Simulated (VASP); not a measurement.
Write the native input for VASP 6.6.1 that does the following.

* Task: single point
* Functional: PBE
* Potentials or basis: VASP PAW PBE potentials, release 64 (Be, Se, S)
* Cutoff: 600 eV
* k mesh: 3 × 3 × 3
* Occupations: gaussian, width 0.15 eV
* Spin: no spin polarisation
* Dipole correction: no
* Further INCAR settings: ALGO = Normal; EDIFF = 1e-06; NBANDS = 21

The structure of Be3Se2S lies in POSCAR:

```
Be3Se2S
1.0
    6.9706368907     -0.0000000036      0.0000000000
   -3.4853184422      6.0367486297      0.0000000000
    0.0000000000      0.0000000000      3.5970815559
Be Se S
3 2 1
Direct
    0.5000000000      0.0000000000      0.5000000000
    0.0000000000      0.5000000000      0.5000000000
    0.5000000000      0.5000000000      0.5000000000
    0.3333333333      0.6666666667      0.5000000000
    0.6666666667      0.3333333333      0.5000000000
    0.0000000000      0.0000000000      0.0000000000
```

The cell was generated, and may not be a known phase.

The input as run:

INCAR

```
  PREC = Accurate
  ENCUT = 600
  EDIFF = 1E-6
  ISMEAR = 0
  SIGMA = 0.15
  LREAL = F
  LASPH = T
  NELM = 120
  ALGO = Normal
  ISIF = 2
  LWAVE = F
  LCHARG = F
  GGA = PE
  NBANDS = 21
  GGA_COMPAT = F
```

KPOINTS

```
regular mesh
0
Gamma
  3 3 3
```

Potentials or basis: VASP PAW PBE potentials, release 64 (Be, Se, S).

Run with:

```console
$ cat potpaw_PBE.64/Be/POTCAR potpaw_PBE.64/Se/POTCAR potpaw_PBE.64/S/POTCAR > POTCAR
$ mpirun -np 1 vasp_std > vasp.out
```

It gave:

| Quantity | Value |
| --- | --- |
| Pressure | 0.3 GPa |
| Band gap on the k mesh | zero (bands 12 and 13 overlap by 0.09 eV) |

Caveat: the k points lie up to 0.58 Å⁻¹ apart; semilocal functionals underestimate gaps, and a narrow one can read as zero.

It took 53 s on 1 thread of Intel Xeon 8481C, with other jobs on the host, peak memory 0.29 GiB.
